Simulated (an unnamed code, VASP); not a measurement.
## Two plane-wave programs on W

Contents of INCAR:

```
SYSTEM = W
PREC = Accurate ; ENCUT = 500
EDIFF = 1E-7 ; ISMEAR = -1
SIGMA = 0.15 ; LREAL = .FALSE.
LASPH = .TRUE. ; NELM = 120
ALGO = Normal ; ISIF = 3
LWAVE = .FALSE. ; LCHARG = .FALSE.
GGA = PE ; IBRION = 2
NSW = 80 ; EDIFFG = -0.001
GGA_COMPAT = .FALSE. ; NELMIN = 4
```

Contents of KPOINTS:

```
Automatic mesh
0
G
  16 16 16
  0 0 0
```

Contents of POSCAR:

```
W
1.0
   -1.5914677042      1.5914677042      1.5914677042
    1.5914677042     -1.5914677042      1.5914677042
    1.5914677042      1.5914677042     -1.5914677042
W
1
Direct
    0.0000000000      0.0000000000      0.0000000000
```

Input for the unnamed code:

```yaml
crystal:
  lattice:
    - [-1.5914677042, 1.5914677042, 1.5914677042]
    - [1.5914677042, -1.5914677042, 1.5914677042]
    - [1.5914677042, 1.5914677042, -1.5914677042]
  atoms:
    - { symbol: W, position: [0.0, 0.0, 0.0] }
basis:
  ecutwfc: 420
kpoints:
  mp_grid: { grid: [16, 16, 16] }
hamiltonian:
  xc: pbe
  pseudopotentials: { kind: paw, paw: { folder: soft_1 } }
scf:
  occupations: { method: fermi_dirac, width: 0.15 }
output:
  forces: true
  stress: true
  eigenvalues: true
relax:
  adjacent_minimum: "off"
  f_tol: 0.001
  max_steps: 60
  cell: { stress_tol: 0.01 }
```

Alike in both runs: task relaxation of cell and atoms; functional PBE; k mesh 16 × 16 × 16; occupations fermi-dirac, width 0.15 eV; no spin polarisation.

```csv
,VASP,unnamed code
version,VASP 6.6.1,unnamed code
potentials or method,"VASP PAW PBE potentials, release 64 (W_sv)","scalar-relativistic, plane waves, PAW"
plane-wave cutoff (eV),500,420
valence electrons in the cell,14,14
```

VASP gave:

```
gap on the k mesh at the Fermi level, each at its own relaxed structure (eV)  : none
relaxed volume (Å³/atom)                                                      : 16.16
relaxed length of the cell vector where the two differ most in proportion (Å) : 2.758
```

Task: Estimate the unnamed code's values.

Result: gap on the k mesh at the Fermi level, each at its own relaxed structure (eV): none; relaxed volume (Å³/atom): 16.13; relaxed length of the cell vector where the two differ most in proportion (Å): 2.757.

A gap of «none» marks a metal or a gap that the smearing closes.

Spin-orbit coupling is off throughout.

Time and hardware:

- unnamed code: 2 s of wall time on 4 threads of an Arm Neoverse V2, started by `dft run input.yaml --threads 4 --pin off --max-ram 10240MiB --backend cpu --events-out ev --progress --plain --runs-dir out`.

Each run was timed once on a shared host, so it is rough. The unnamed code's time covers its whole relaxation, of 4 steps. The unnamed code was a development build.
